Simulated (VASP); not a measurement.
Yb, 1 atom in the cell. Symmetry: Im-3m, No. 229, cubic system. Conventional cell: a = 3.372 Å, b = 3.372 Å, c = 3.372 Å, α = 90.00°, β = 90.00°, γ = 90.00°. Yb (site symmetry m-3m) has 14 Yb at 2.92 to 3.37 Å within 3.8 Å. This isn't the form of Yb at room conditions, which is fcc.

* Program: VASP 6.6.1
* Task: single point
* Functional: PBEsol
* Potentials or basis: VASP PAW PBE potentials, release 64 (Yb)
* Cutoff: 520 eV
* k mesh: 9 × 9 × 9
* Occupations: fermi-dirac, width 0.05 eV
* Spin: collinear spin, ferromagnetic start
* Starting moments: [1.0] μB
* Dipole correction: no
* Further INCAR settings: ALGO = Normal; EDIFF = 1e-07; NBANDS = 22

Potentials or basis: VASP PAW PBE potentials, release 64 (Yb).

Command:

```console
$ cat potpaw_PBE.64/Yb/POTCAR > POTCAR
$ mpirun -np 1 vasp_std > vasp.out
```

Hardware: 1 thread of Intel(R) Xeon(R) Platinum 8259CL CPU @ 2.50GHz (Skylake/Cascade Lake), with other jobs on the host.

Question: Estimate the wall time of this run.

Answer: Wall time 86 s on 1 thread of Intel(R) Xeon(R) Platinum 8259CL CPU @ 2.50GHz (Skylake/Cascade Lake), on a shared host, peak memory 0.18 GiB. Counts: scf iterations 24, k points 35.
